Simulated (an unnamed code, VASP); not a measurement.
# Two plane-wave programs on ScSbS3

```
Sc Sb S
1.0
     1.90074   -3.29647    0.00337
    -5.63291   -3.25623   -0.04111
    -0.03375   -0.00884   -9.78898
Sc Sb S
2 2 6
Direct
  0.49961 0.83098 0.39106
  0.99825 0.33064 0.39068
  0.00206 0.66684 0.01477
  0.50290 0.16661 0.01237
  0.99666 0.00025 0.22302
  0.49886 0.50098 0.22297
  0.00030 0.00420 0.85689
  0.50239 0.50376 0.85761
  0.99994 0.66437 0.51545
  0.49905 0.16470 0.51518
```

Change from the starting cell: cell x2, atoms moved at random (sigma 0.1 Å) and cell strained at random (1.5 %), then relaxed without symmetry.

Alike in both runs: functional PBE; k mesh 4 × 2 × 2; occupations gaussian, width 0.1 eV; no spin polarisation.

The unnamed code relaxed the structure, and its values are those at the end. VASP's run is a single point on that final structure, the one shown.

|  | VASP | unnamed code |
| --- | --- | --- |
| version | VASP 6.6.1 | unnamed code |
| potentials or method | VASP PAW PBE potentials, release 64 (Sc_sv, Sb, S) | scalar-relativistic, plane waves, PAW |
| plane-wave cutoff (eV) | 520 | 420 |
| valence electrons in the cell | 68 | 88 |

The unnamed code gave:

| Property | Result |
| --- | --- |
| gap on the k mesh at the Fermi level (eV) | 0.91 |
| least direct gap on the mesh (eV) | 1.05 |
| pressure (GPa) | 0.0 |
| rms of the force components (eV/Å) | 0.010 |

Problem. Which values does VASP return?

Solution. gap on the k mesh at the Fermi level (eV): 0.90; least direct gap on the mesh (eV): 1.05; pressure (GPa): 0.0; rms of the force components (eV/Å): 0.018.

With one functional, cell and mesh, what is left measures potentials, basis and numerics. VASP's potentials hold 68 valence electrons a cell and the unnamed code's 88, so a difference there can come from the potentials and not from the codes.

The k mesh is coarse, so the values compare programs but aren't converged. Spin-orbit coupling is off throughout.

Cost of the runs:

|  | unnamed code | VASP |
| --- | --- | --- |
| wall time | 5.2 min | not given |
| run on | 1 thread | 1 core |
| processor | Intel Xeon at 2.5 GHz (Skylake/Cascade Lake) | Intel Xeon 6975P-C (Granite Rapids) |
| launch command | `dft run input.yaml --threads 1 --pin off --max-ram 2560MiB --backend cpu --events-out ev --progress --plain --runs-dir out` | `mpirun -np 1 vasp_std > vasp.out` |

Each time is that of a single run on a shared host, so it is rough. The unnamed code's time covers its whole relaxation, of 16 steps. The unnamed code was a development build.
